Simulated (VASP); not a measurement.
# MgNi3S4 (P-4m2) in VASP: single point with PBE

Aim: the single point of MgNi3S4 with PBE.

All numbers are computed with VASP 6.6.1; they aren't measurements. Logs are shortened: lines on timing, memory, paths and dates and some standing lists are left out, and cuts for length are marked.

### 1 The cell of the first run

Symmetry: P-4m2, No. 115, tetragonal system. The conventional cell has a = 3.788 Å, b = 3.788 Å, c = 10.428 Å, α = 90.00°, β = 90.00°, γ = 90.00°. Within 3.3 Å of Mg (site symmetry -4m2) lie 4 S at 2.48 Å. Ni (site symmetry 2mm) has 4 S at 2.24 to 2.26 Å within 3.0 Å. Within 3.0 Å of Ni (site symmetry -4m2) lie 4 S at 2.24 Å. S (site symmetry 2mm) has 4 Ni at 2.24 Å within 3.0 Å. Within 3.0 Å of S (site symmetry 2mm) lie 2 Ni at 2.26 Å and 2 Mg at 2.48 Å.

### 2 Single point, PBE (18.70 Å³/atom)

File INCAR:

```
PREC = Accurate
ENCUT = 520
EDIFF = 1E-6
ISMEAR = 0
SIGMA = 0.1
LREAL = F
LASPH = T
NELM = 60
ALGO = Normal
ISIF = 2
LWAVE = F
LCHARG = F
GGA = PE
NBANDS = 38
```

File KPOINTS:

```
Automatic mesh
0
Gamma
  10 10 4
```

File POSCAR:

```
MgNi3S4
1.0
    3.7880036681      0.0000000000      0.0000000000
    0.0000000000      3.7880036681      0.0000000000
    0.0000000000      0.0000000000     10.4284349145
Mg Ni S
1 3 4
Direct
    0.5000000000      0.5000000000      0.5000000000
    0.0000000000      0.0000000000      0.7716677527
    0.5000000000      0.5000000000      0.0000000000
    0.0000000000      0.0000000000      0.2283322473
    0.5000000000      0.0000000000      0.8856834950
    0.0000000000      0.5000000000      0.1143165050
    0.5000000000      0.0000000000      0.3458379946
    0.0000000000      0.5000000000      0.6541620054
```

Potentials or basis: VASP PAW PBE potentials, release 64 (Mg, Ni, S).

On the command line:

```sh
$ cat potpaw_PBE.64/Mg/POTCAR potpaw_PBE.64/Ni/POTCAR potpaw_PBE.64/S/POTCAR > POTCAR
$ mpirun -np 1 vasp_std > vasp.out
```

OUTCAR:

```text
PREC = Accurate
   ENCUT = 520
   EDIFF = 1E-6
   ISMEAR = 0
   LREAL = F
   LASPH = T
   NELM = 60
   ISIF = 2
   GGA = PE

 ion  position               nearest neighbor table
   1  0.500  0.500  0.500-   7 2.48   8 2.48   7 2.48   8 2.48
   2  0.000  0.000  0.772-   5 2.24   5 2.24   8 2.26   8 2.26
   3  0.500  0.500  0.000-   5 2.24   6 2.24   5 2.24   6 2.24
   4  0.000  0.000  0.228-   6 2.24   6 2.24   7 2.26   7 2.26
   5  0.500  0.000  0.886-   2 2.24   2 2.24   3 2.24   3 2.24
   6  0.000  0.500  0.114-   4 2.24   4 2.24   3 2.24   3 2.24
   7  0.500  0.000  0.346-   4 2.26   4 2.26   1 2.48   1 2.48
   8  0.000  0.500  0.654-   2 2.26   2 2.26   1 2.48   1 2.48

  LATTYP: Found a simple tetragonal cell.
 ALAT       =     3.7880036681
 C/A-ratio  =     2.7530160550

  Lattice vectors:

 A1 = (   3.7880036681,   0.0000000000,   0.0000000000)
 A2 = (   0.0000000000,   3.7880036681,   0.0000000000)
 A3 = (   0.0000000000,   0.0000000000,  10.4284349145)

Analysis of symmetry for initial positions (statically):
=====================================================================
 Subroutine PRICEL returns:
 Original cell was already a primitive cell.

 Routine SETGRP: Setting up the symmetry group for a
 simple tetragonal supercell.

 Subroutine GETGRP returns: Found  8 space group operations
 (whereof  8 operations were pure point group operations)
 out of a pool of 16 trial point group operations.

The static configuration has the point symmetry D_2d.

Analysis of symmetry for dynamics (positions and initial velocities):
=====================================================================
 Subroutine PRICEL returns:
 Original cell was already a primitive cell.

 Routine SETGRP: Setting up the symmetry group for a
 simple tetragonal supercell.

 Subroutine GETGRP returns: Found  8 space group operations
 (whereof  8 operations were pure point group operations)
 out of a pool of 16 trial point group operations.

The dynamic configuration has the point symmetry D_2d.

 Subroutine INISYM returns: Found  8 space group operations
 (whereof  8 operations are pure point group operations),
 and found     1 'primitive' translations

----------------------------------------------------------------------------------------

                                     Primitive cell

  volume of cell :     149.6373

  direct lattice vectors                    reciprocal lattice vectors
     3.788003668  0.000000000  0.000000000     0.263991297  0.000000000  0.000000000
     0.000000000  3.788003668  0.000000000     0.000000000  0.263991297  0.000000000
     0.000000000  0.000000000 10.428434915     0.000000000  0.000000000  0.095891666

  length of vectors
     3.788003668  3.788003668 10.428434915     0.263991297  0.263991297  0.095891666

  position of ions in fractional coordinates (direct lattice)
     0.500000000  0.500000000  0.500000000
     0.000000000  0.000000000  0.771667753
     0.500000000  0.500000000  0.000000000
     0.000000000  0.000000000  0.228332247
     0.500000000  0.000000000  0.885683495
     0.000000000  0.500000000  0.114316505
     0.500000000  0.000000000  0.345837995
     0.000000000  0.500000000  0.654162005

  ion indices of the primitive-cell ions
   primitive index   ion index
                 1           1
                 2           2
                 3           3
                 4           4
                 5           5
                 6           6
                 7           7
                 8           8

----------------------------------------------------------------------------------------

 KPOINTS: Automatic mesh

Automatic generation of k-mesh.
 Grid dimensions read from file:
 generate k-points for:   10   10    4

 Generating k-lattice:

  Cartesian coordinates                     Fractional coordinates (reciprocal lattice)
     0.026399130  0.000000000  0.000000000     0.100000000  0.000000000  0.000000000
     0.000000000  0.026399130  0.000000000     0.000000000  0.100000000  0.000000000
     0.000000000  0.000000000  0.023972917     0.000000000  0.000000000  0.250000000

  Length of vectors
     0.026399130  0.026399130  0.023972917

  Shift w.r.t. Gamma in fractional coordinates (k-lattice)
     0.000000000  0.000000000  0.000000000

 Subroutine IBZKPT returns following result:
 ===========================================

 Found     63 irreducible k-points:

 Following reciprocal coordinates:
            Coordinates               Weight
  0.000000  0.000000  0.000000      1.000000
  0.100000  0.000000  0.000000      4.000000
  0.200000  0.000000  0.000000      4.000000
  0.300000  0.000000  0.000000      4.000000
  0.400000  0.000000  0.000000      4.000000
  0.500000  0.000000  0.000000      2.000000
[... 16 lines left out ...]
  0.100000  0.000000  0.250000      8.000000
  0.200000  0.000000  0.250000      8.000000
 [... further k-points ...]
   k-points           NKPTS =     63   k-points in BZ     NKDIM =     63   number of bands    NBANDS=     38
   number of dos      NEDOS =    301   number of ions     NIONS =      8
   total plane-waves  NPLWV =  62720
   dimension x,y,z NGX =    28 NGY =   28 NGZ =   80
   dimension x,y,z NGXF=    56 NGYF=   56 NGZF=  160
   ions per type =               1   3   4
   NGX,Y,Z   is equivalent  to a cutoff of  12.29, 12.29, 12.75 a.u.
   NGXF,Y,Z  is equivalent  to a cutoff of  24.58, 24.58, 25.51 a.u.
 SYSTEM =  unknown system
   PREC   = accura    normal or accurate (medium, high low for compatibility)
   ISTART =      0    job   : 0-new  1-cont  2-samecut
   ICHARG =      2    charge: 1-file 2-atom 10-const
   ISPIN  =      1    spin polarized calculation?
   LNONCOLLINEAR =      F non collinear calculations
   LSORBIT =      F    spin-orbit coupling
   LASPH  =      T    aspherical Exc in radial PAW
   ENCUT  =  520.0 eV  38.22 Ry    6.18 a.u.   7.04  7.04 19.39*2*pi/ulx,y,z
   NELM   =     60;   NELMIN=  2; NELMDL= -5     # of ELM steps
   EDIFF  = 0.1E-05   stopping-criterion for ELM
   LREAL  =      F    real-space projection
   EDIFFG = 0.1E-04   stopping-criterion for IOM
   NSW    =      0    number of steps for IOM
   IBRION =     -1    ionic relax: 0-MD 1-quasi-New 2-CG
   NFREE  =      0    steps in history (QN), initial steepest desc. (CG)
   ISIF   =      2    stress and relaxation
   ISYM   =      2    0-nonsym 1-usesym 2-fastsym
   POTIM  = 0.5000    time-step for ionic-motion
   TEBEG  =    0.0;   TEEND  =   0.0 temperature during run
   PSTRESS=    0.0 pullay stress
   NELECT =      56.0000    total number of electrons
   NUPDOWN=      -1.0000    fix difference up-down
   EMIN   =  10.00;   EMAX   =-10.00  energy-range for DOS
   EFERMI =   0.00;   METHOD = LEGACY
   ISMEAR =     0;   SIGMA  =   0.10  broadening in eV -4-tet -1-fermi 0-gaus
   EFERMI_NEDOS =   21; number of points for ismear=-14 and -15
   IALGO  =     38    algorithm
   IMIX   =      4    mixing-type and parameters
     AMIX     =   0.40;   BMIX     =  1.00
     AMIX_MAG =   1.60;   BMIX_MAG =  1.00
  volume/ion in A,a.u.               =      18.70       126.23
  Fermi-wavevector in a.u.,A,eV,Ry     =   1.179752  2.229409 18.936802  1.391816
  Thomas-Fermi vector in A             =   2.316057
   LORBIT       =      0    0 simple, 1 ext, 2 COOP (PROOUT), +10 PAW based schemes
   GGA     = PE    functional components
   LHFCALC =     F    Hartree Fock is set to
   AEXX    =    0.0000 exact exchange contribution
   IVDW    =     0    specifies the selected vdW correction
   LEPSILON=     F    determine dielectric tensor
   LRPA    =     F    only Hartree local field effects (RPA)
 non-spin polarized calculation
 Gauss-broadening in eV      SIGMA  =   0.10
  energy-cutoff  :      520.00
  volume of cell :      149.64
 maximum number of plane-waves:      4060
   NGX = 15   NGY = 15   NGZ = 39

 number of electron      56.0000004 magnetization

 Free energy of the ion-electron system (eV)
  ---------------------------------------------------
  ext. energy  EPLUGINS =         0.00000000
  ---------------------------------------------------
  free energy    TOTEN  =       -38.54206820 eV

  energy without entropy =      -38.50430187  energy(sigma->0) =      -38.52318504

 E-fermi :   4.4001     XC(G=0):  -9.7117

 val. band max:        4.3959342693   @ k =   0.1000   0.1000   0.0000
 cond. band min:       4.4018616805   @ k =   0.4000   0.1000   0.0000
 fundamental gap:      0.0059274112
 Fermi energy:         4.4001079637

 k-point     1 :       0.0000    0.0000    0.0000
  band No.  band energies     occupation
      1      -9.6545      2.00000
      2      -8.9825      2.00000
      3      -8.4943      2.00000
      4      -8.0508      2.00000
      5      -0.9830      2.00000
      6      -0.2399      2.00000
[... 30 lines left out ...]
     37      10.0834      0.00000
     38      10.1711      0.00000

 k-point     2 :       0.1000    0.0000    0.0000
  band No.  band energies     occupation
      1      -9.6049      2.00000
      2      -8.9522      2.00000
      3      -8.4662      2.00000
      4      -8.0494      2.00000
      5      -0.9207      2.00000
      6      -0.3129      2.00000
[... 30 lines left out ...]
     37      10.2435      0.00000
     38      10.3846      0.00000

 k-point     3 :       0.2000    0.0000    0.0000
  band No.  band energies     occupation
      1      -9.4639      2.00000
      2      -8.8733      2.00000
      3      -8.3909      2.00000
      4      -8.0516      2.00000
      5      -0.7893      2.00000
      6      -0.5325      2.00000
[... 30 lines left out ...]
     37      10.6459      0.00000
[... 781 lines left out ...]
 k-point    23 :       0.1000    0.0000    0.2500
  band No.  band energies     occupation
      1      -9.5958      2.00000
      2      -8.9972      2.00000
      3      -8.3857      2.00000
      4      -8.0943      2.00000
      5      -0.8943      2.00000
      6      -0.5378      2.00000
[... 30 lines left out ...]
     37      10.0943      0.00000
     38      10.5403      0.00000

 k-point    24 :       0.2000    0.0000    0.2500
  band No.  band energies     occupation
      1      -9.4564      2.00000
      2      -8.9067      2.00000
      3      -8.3315      2.00000
      4      -8.0851      2.00000
      5      -0.7971      2.00000
      6      -0.6416      2.00000
[... 30 lines left out ...]
     37      10.6759      0.00000
     38      11.1140      0.00000

 [... further k-points ...]

------------------------ aborting loop because EDIFF is reached ----------------------------------------

  FORCE on cell =-STRESS in cart. coord.  units (eV):
  Direction    XX          YY          ZZ          XY          YZ          ZX
  --------------------------------------------------------------------------------------
  -------------------------------------------------------------------------------------
  Total       -4.2033815     -4.2033815     -4.1933030      0.0000000      0.0000000      0.0000000
  in kB      -45.0059020    -45.0059020    -44.8979914      0.0000000      0.0000000      0.0000000
  external PRESSURE =     -44.9699318 kB  Pullay stress =       0.0000000 kB

 VOLUME and BASIS-vectors are now :
 -----------------------------------------------------------------------------
  energy-cutoff  :      520.00
  volume of cell :      149.64
      direct lattice vectors                 reciprocal lattice vectors
     3.788003668  0.000000000  0.000000000     0.263991297  0.000000000  0.000000000
     0.000000000  3.788003668  0.000000000     0.000000000  0.263991297  0.000000000
     0.000000000  0.000000000 10.428434915     0.000000000  0.000000000  0.095891666

 POSITION                                       TOTAL-FORCE (eV/Angst)
 -----------------------------------------------------------------------------------
      1.89400      1.89400      5.21422         0.000000      0.000000      0.000000
      0.00000      0.00000      8.04729         0.000000      0.000000      0.005171
      1.89400      1.89400      0.00000         0.000000     -0.000000      0.000000
      0.00000      0.00000      2.38115        -0.000000      0.000000     -0.005171
      1.89400      0.00000      9.23629         0.000000      0.000000      0.007668
      0.00000      1.89400      1.19214         0.000000      0.000000     -0.007668
      1.89400      0.00000      3.60655         0.000000      0.000000      0.018051
      0.00000      1.89400      6.82189         0.000000      0.000000     -0.018051
 -----------------------------------------------------------------------------------
    total drift:                                0.000000      0.000000     -0.000000

  FREE ENERGIE OF THE ION-ELECTRON SYSTEM (eV)
  ---------------------------------------------------
  free  energy   TOTEN  =       -38.5420682048 eV

  energy  without entropy=      -38.5043018700  energy(sigma->0) =      -38.52318504
```

It took 4.2 min on 1 thread of Intel Xeon 6975P-C (Granite Rapids), shared host; peak memory 0.43 GiB.

Results:

```
Free energy            : -38.5421 eV
Pressure               : -4.5 GPa
Largest force          : 0.018 eV/Å
Band gap on the k mesh : zero (bands 28 and 29 overlap by 1.41 eV)
```

Forces on the atoms (eV/Å):
```
Mg   0.000  0.000  0.000
Ni   0.000  0.000  0.005
Ni   0.000  0.000  0.000
Ni   0.000  0.000 -0.005
S    0.000  0.000  0.008
S    0.000  0.000 -0.008
S    0.000  0.000  0.018
S    0.000  0.000 -0.018
```

Caveat: the cell stands under tension; the run has no spin polarisation. Spin polarisation is off, so any magnetic state and its effect on volume and gap are missing.
